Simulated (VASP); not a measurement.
# KBr (F-43m) in VASP: a series of runs

The runs below take KBr through vibrations by perturbation theory, dielectric tensor, with PBEsol, PBE.

All numbers are computed with VASP 6.6.1; they aren't measurements. Logs are shortened: lines on timing, memory, paths and dates and some standing lists are left out, and cuts for length are marked.

### 1 The cell of the first run

The structure is cubic, space group F-43m (No. 216). The conventional cell has a = 7.303 Å, b = 7.303 Å, c = 7.303 Å, α = 90.00°, β = 90.00°, γ = 90.00°. Within 4.2 Å of K (site symmetry -43m) lie 4 Br at 3.16 Å. Br (site symmetry -43m) has 4 K at 3.16 Å within 4.2 Å.

### 2 Vibrations by perturbation theory, PBEsol

Input file INCAR:

```
SYSTEM = KBr
PREC     = Accurate       ! precision mode
ENCUT    = 520            ! plane-wave cutoff, eV
EDIFF    = 1E-8           ! SCF threshold, eV
ISMEAR   = 0              ! smearing method
SIGMA    = 0.01           ! smearing width, eV
LREAL    = .FALSE.        ! projectors in reciprocal space
LASPH    = .TRUE.         ! aspherical terms in the spheres
NELM     = 100            ! most SCF steps
ALGO     = Normal         ! electronic algorithm
ISIF     = 2              ! what is computed and relaxed
LWAVE    = .FALSE.        ! write WAVECAR
LCHARG   = .FALSE.        ! write CHGCAR
GGA      = PS             ! functional
NBANDS   = 15             ! bands
IBRION   = 8              ! ionic algorithm
NSW      = 1              ! ionic steps
LEPSILON = .TRUE.         ! dielectric tensor by DFPT
```

Input file KPOINTS:

```
Automatic mesh
0
G
  6 6 6
  0 0 0
```

Input file POSCAR:

```
KBr
1.0
    0.0000000000      3.6515098606      3.6515098606
    3.6515098606      0.0000000000      3.6515098606
    3.6515098606      3.6515098606      0.0000000000
K Br
1 1
Direct
    0.0000000000      0.0000000000      0.0000000000
    0.2500000000      0.2500000000      0.2500000000
```

Potentials or basis: VASP PAW PBE potentials, release 64 (K_sv, Br).

On the command line:

```bash
> cat potpaw_PBE.64/K_sv/POTCAR potpaw_PBE.64/Br/POTCAR > POTCAR
> mpirun -np 1 vasp_std > vasp.out
```

OUTCAR:

```text
SYSTEM = KBr
   PREC = Accurate
   ENCUT = 520
   EDIFF = 1E-8
   ISMEAR = 0
   LREAL = .FALSE.
   LASPH = .TRUE.
   NELM = 100
   ISIF = 2
   GGA = PS
   IBRION = 8
   NSW = 1
   LEPSILON = .TRUE.

 ion  position               nearest neighbor table
   1  0.000  0.000  0.000-   2 3.16   2 3.16   2 3.16   2 3.16
   2  0.250  0.250  0.250-   1 3.16   1 3.16   1 3.16   1 3.16

  LATTYP: Found a face centered cubic cell.
 ALAT       =     7.3030197212

  Lattice vectors:

 A1 = (   0.0000000000,   3.6515098606,   3.6515098606)
 A2 = (   3.6515098606,   0.0000000000,   3.6515098606)
 A3 = (   3.6515098606,   3.6515098606,   0.0000000000)

Analysis of symmetry for initial positions (statically):
=====================================================================
 Subroutine PRICEL returns:
 Original cell was already a primitive cell.

 Routine SETGRP: Setting up the symmetry group for a
 face centered cubic supercell.

 Subroutine GETGRP returns: Found 24 space group operations
 (whereof 24 operations were pure point group operations)
 out of a pool of 48 trial point group operations.

The static configuration has the point symmetry T_d .

Analysis of symmetry for dynamics (positions and initial velocities):
=====================================================================
 Subroutine PRICEL returns:
 Original cell was already a primitive cell.

 Routine SETGRP: Setting up the symmetry group for a
 face centered cubic supercell.

 Subroutine GETGRP returns: Found 24 space group operations
 (whereof 24 operations were pure point group operations)
 out of a pool of 48 trial point group operations.

The dynamic configuration has the point symmetry T_d .

 Subroutine INISYM returns: Found 24 space group operations
 (whereof 24 operations are pure point group operations),
 and found     1 'primitive' translations

[... 510 lines left out ...]
     0.00000 -2.40341 -0.00001

 MACROSCOPIC STATIC DIELECTRIC TENSOR (including local field effects in DFT)
 ------------------------------------------------------
           2.083933    -0.000000     0.000000
          -0.000000     2.083933     0.000000
          -0.000000    -0.000000     2.083933
 ------------------------------------------------------

 PIEZOELECTRIC TENSOR (including local field effects)  for field in x, y, z        (e  Angst)
          XX          YY          ZZ          XY          YZ          ZX
  --------------------------------------------------------------------------------
  x    -0.00000     0.00000     0.00000     0.00000    -0.53923     0.00000
  y    -0.00000    -0.00000    -0.00000     0.00000    -0.00000    -0.53923
  z     0.00000     0.00000    -0.00000    -0.53923     0.00000     0.00000

 PIEZOELECTRIC TENSOR (including local field effects)  for field in x, y, z        (C/m^2)
          XX          YY          ZZ          XY          YZ          ZX
  --------------------------------------------------------------------------------
  x    -0.00000     0.00000     0.00000     0.00000    -0.08872     0.00000
  y    -0.00000    -0.00000    -0.00000     0.00000    -0.00000    -0.08872
  z     0.00000     0.00000    -0.00000    -0.08872     0.00000     0.00000

 BORN EFFECTIVE CHARGES (including local field effects) (in |e|, cummulative output)
 ---------------------------------------------------------------------------------
 ion    1
    1     1.03120    -0.00000     0.00000
    2     0.00000     1.03120    -0.00000
    3    -0.00000     0.00000     1.03120
 ion    2
    1    -1.03120     0.00000     0.00000
    2    -0.00000    -1.03120     0.00000
    3     0.00000     0.00000    -1.03120

 INTERNAL STRAIN TENSOR FOR ION    2 for displacements in x,y,z  (eV/Angst):
          X           Y           Z          XY          YZ          ZX
  --------------------------------------------------------------------------------
  x    -0.00000     0.00000     0.00000     0.00000    -2.40341     0.00000
  y     0.00000     0.00000     0.00000     0.00000     0.00000    -2.40341
  z     0.00000     0.00000    -0.00000    -2.40341     0.00000     0.00000

 SECOND DERIVATIVES (NOT SYMMETRIZED)
 ------------------------------------
               1X          1Y          1Z          2X          2Y          2Z
  1X    -1.418495    0.000000    0.000000    1.418495    0.000000    0.000000
  1Y     0.000000   -1.418495    0.000000    0.000000    1.418495    0.000000
  1Z     0.000000    0.000000   -1.418495    0.000000    0.000000    1.418495
  2X     1.411735    0.000000    0.000000   -1.411735    0.000000    0.000000
  2Y     0.000000    1.411735    0.000000    0.000000   -1.411735    0.000000
  2Z     0.000000    0.000000    1.411735    0.000000    0.000000   -1.411735

 Eigenvectors and eigenvalues of the dynamical matrix
 ----------------------------------------------------

   1 f  =    3.631117 THz    22.814980 2PiTHz  121.121020 cm-1    15.017086 meV
             X         Y         Z           dx          dy          dz
      0.000000  0.000000  0.000000     0.579872    0.579872    0.000000
      1.825755  1.825755  1.825755    -0.404658   -0.404658    0.000000
[... 21 lines left out ...]
   6 f/i=    0.004070 THz     0.025573 2PiTHz    0.135761 cm-1     0.016832 meV
             X         Y         Z           dx          dy          dz
      0.000000  0.000000  0.000000     0.029816   -0.424882   -0.382207
      1.825755  1.825755  1.825755     0.042726   -0.608853   -0.547700

--------------------------------------------------------------------------------------------------------

 MACROSCOPIC STATIC DIELECTRIC TENSOR IONIC CONTRIBUTION
 ------------------------------------------------------
           1.396417    -0.000000     0.000000
          -0.000000     1.396417     0.000000
           0.000000     0.000000     1.396417
 ------------------------------------------------------

 ELASTIC MODULI CONTR FROM IONIC RELAXATION (kBar)
 Direction    XX          YY          ZZ          XY          YZ          ZX
 --------------------------------------------------------------------------------
 XX          -0.0000     -0.0000     -0.0000     -0.0000     -0.0000     -0.0000
 YY          -0.0000     -0.0000     -0.0000     -0.0000     -0.0000      0.0000
 ZZ          -0.0000     -0.0000     -0.0000     -0.0000     -0.0000     -0.0000
 XY          -0.0000     -0.0000     -0.0000    -66.4864     -0.0000     -0.0000
 YZ          -0.0000     -0.0000     -0.0000     -0.0000    -66.4864      0.0000
 ZX          -0.0000      0.0000     -0.0000     -0.0000      0.0000    -66.4864
 --------------------------------------------------------------------------------

 PIEZOELECTRIC TENSOR IONIC CONTR  for field in x, y, z        (C/m^2)
          XX          YY          ZZ          XY          YZ          ZX
  --------------------------------------------------------------------------------
  x     0.00000     0.00000     0.00000     0.00000     0.28671    -0.00000
  y     0.00000    -0.00000     0.00000     0.00000    -0.00000     0.28671
  z     0.00000     0.00000     0.00000     0.28671     0.00000     0.00000
```

stdout:

```text
POSCAR found type information on POSCAR K Br
 POSCAR found :  2 types and       2 ions
 scaLAPACK will be used
 -----------------------------------------------------------------------------
|                                                                             |
|                                                                             |
|     You enforced a specific xc type in the INCAR file but a different       |
[... 39 lines left out ...]
 force on displaced ion       1 direction 1 :  -1.418  -0.000  -0.000
 Born effective charge ion    1 direction 1 :   1.031   0.000   0.000
 Linear response progress:
 first order change of Fermi-energy   0.35974E-04
 force on displaced ion       2 direction 1 :  -1.412  -0.000  -0.000
 Born effective charge ion    2 direction 1 :  -1.031   0.000   0.000
 Born effective charges drift removed
 Linear response finished
```

Wall time 25 min (1 thread of Intel Xeon 6975P-C (Granite Rapids), shared host); peak memory 0.4 GiB.

What came out:

```yaml
Electronic_dielectric_tensor_diagonal: 2.08
Born_charges_mean_of_the_diagonal: K +1.03; Br -1.03 e
Highest_phonon_frequency_at_Γ_LO-TO_splitting_left_out: 121 cm⁻¹
```

Phonon frequencies in cm⁻¹ (negative: imaginary):
```csv
q point,frequencies
"(0.000, 0.000, 0.000)",0 0 0 121 121 121
```

Electronic dielectric tensor:
```
2.08 0.00 0.00
0.00 2.08 0.00
0.00 0.00 2.08
```

Born effective charge tensors (e):
atom 1, K
```
1.03 0.00 0.00
0.00 1.03 0.00
0.00 0.00 1.03
```
atom 2, Br
```
-1.03  0.00  0.00
 0.00 -1.03  0.00
 0.00  0.00 -1.03
```

Caveat: the structure was generated, so it needn't be the stable form of KBr; the PAW data sets were made with another functional, which shifts forces and pressure a little.

### 3 Dielectric tensor, PBE

This run uses another cell than the first one, of 50.17 Å³/atom.

Input file INCAR:

```
SYSTEM = KBr
  ALGO = Normal
  EDIFF = 1E-8
  ENCUT = 520
  GGA = PE
  ISIF = 2
  ISMEAR = 0
  LASPH = .TRUE.
  LCHARG = .FALSE.
  LEPSILON = .TRUE.
  LREAL = .FALSE.
  LWAVE = .FALSE.
  NELM = 60
  PREC = Accurate
  SIGMA = 0.01
```

Input file KPOINTS:

```
k-points
0
G
  6 6 6
  0 0 0
```

Input file POSCAR:

```
KBr
1.0
    0.0000000000      3.6882992884      3.6882992884
    3.6882992884      0.0000000000      3.6882992884
    3.6882992884      3.6882992884      0.0000000000
K Br
1 1
Direct
    0.0000000000      0.0000000000      0.0000000000
    0.2500000000      0.2500000000      0.2500000000
```

Potentials or basis: VASP PAW PBE potentials, release 64 (K_sv, Br).

On the command line:

```bash
> cat potpaw_PBE.64/K_sv/POTCAR potpaw_PBE.64/Br/POTCAR > POTCAR
> mpirun -np 1 vasp_std > vasp.out
```

OUTCAR:

```text
SYSTEM = KBr
   EDIFF = 1E-8
   ENCUT = 520
   GGA = PE
   ISIF = 2
   ISMEAR = 0
   LASPH = .TRUE.
   LEPSILON = .TRUE.
   LREAL = .FALSE.
   NELM = 60
   PREC = Accurate

 ion  position               nearest neighbor table
   1  0.000  0.000  0.000-   2 3.19   2 3.19   2 3.19   2 3.19
   2  0.250  0.250  0.250-   1 3.19   1 3.19   1 3.19   1 3.19

  LATTYP: Found a face centered cubic cell.
 ALAT       =     7.3765985768

  Lattice vectors:

 A1 = (   0.0000000000,   3.6882992884,   3.6882992884)
 A2 = (   3.6882992884,   0.0000000000,   3.6882992884)
 A3 = (   3.6882992884,   3.6882992884,   0.0000000000)

Analysis of symmetry for initial positions (statically):
=====================================================================
 Subroutine PRICEL returns:
 Original cell was already a primitive cell.

 Routine SETGRP: Setting up the symmetry group for a
 face centered cubic supercell.

 Subroutine GETGRP returns: Found 24 space group operations
 (whereof 24 operations were pure point group operations)
 out of a pool of 48 trial point group operations.

The static configuration has the point symmetry T_d .

[... 446 lines left out ...]
  ---------------------------------------------------
  free energy    TOTEN  =        -0.33869388 eV

  energy without entropy =       -0.33869388

------------------------ aborting loop because EDIFF is reached ----------------------------------------

 PIEZOELECTRIC TENSOR FIELD DIRECTION 3  (e Angst)
 -----------------------------------------------------------------------------
     0.00032 -0.54213  0.00000           ( -0.00000  0.02509  0.00000)
    -0.54213  0.00032  0.00000           (  0.02509 -0.00000  0.00000)
     0.00000  0.00000 -0.00076           (  0.00000  0.00000 -0.00000)

 PIEZOELECTRIC TENSOR FIELD DIRECTION 3  (C/m^2)
 -----------------------------------------------------------------------------
     0.00005 -0.08656  0.00000
    -0.08656  0.00005  0.00000
     0.00000  0.00000 -0.00012

 MACROSCOPIC STATIC DIELECTRIC TENSOR (including local field effects in DFT)
 ------------------------------------------------------
           2.049171    -0.000000    -0.000000
           0.000000     2.049171    -0.000000
           0.000000     0.000000     2.049171
 ------------------------------------------------------

 PIEZOELECTRIC TENSOR (including local field effects)  for field in x, y, z        (e  Angst)
          XX          YY          ZZ          XY          YZ          ZX
  --------------------------------------------------------------------------------
  x     0.00000    -0.00000     0.00000     0.00000    -0.54354     0.00000
  y     0.00000    -0.00000     0.00000     0.00000     0.00000    -0.54354
  z     0.00000    -0.00000    -0.00000    -0.54354     0.00000     0.00000

 PIEZOELECTRIC TENSOR (including local field effects)  for field in x, y, z        (C/m^2)
          XX          YY          ZZ          XY          YZ          ZX
  --------------------------------------------------------------------------------
  x     0.00000    -0.00000     0.00000     0.00000    -0.08678     0.00000
  y     0.00000    -0.00000     0.00000     0.00000     0.00000    -0.08678
  z     0.00000    -0.00000    -0.00000    -0.08678     0.00000     0.00000

 BORN EFFECTIVE CHARGES (including local field effects) (in |e|, cummulative output)
 ---------------------------------------------------------------------------------
 ion    1
    1     1.03477     0.00000     0.00000
    2     0.00000     1.03477     0.00000
    3    -0.00000     0.00000     1.03477
 ion    2
    1    -1.03477    -0.00000    -0.00000
    2    -0.00000    -1.03477    -0.00000
    3     0.00000    -0.00000    -1.03477
```

Wall time 11 min (1 thread of Intel Xeon 6975P-C (Granite Rapids), shared host); peak memory 0.36 GiB.

What came out:

| Quantity | Value |
| --- | --- |
| Band gap on the k mesh | 4.28 eV (least direct gap 4.30 eV) |
| Electronic dielectric tensor (diagonal) | 2.05 |
| Born charges (mean of the diagonal) | K +1.03; Br -1.03 e |

Electronic dielectric tensor:
```
2.05 0.00 0.00
0.00 2.05 0.00
0.00 0.00 2.05
```

Born effective charge tensors (e):
atom 1, K
```
1.03 0.00 0.00
0.00 1.03 0.00
0.00 0.00 1.03
```
atom 2, Br
```
-1.03  0.00  0.00
 0.00 -1.03  0.00
 0.00  0.00 -1.03
```

Caveat: the structure was generated, so it needn't be the stable form of KBr. A k mesh can miss the band edges.
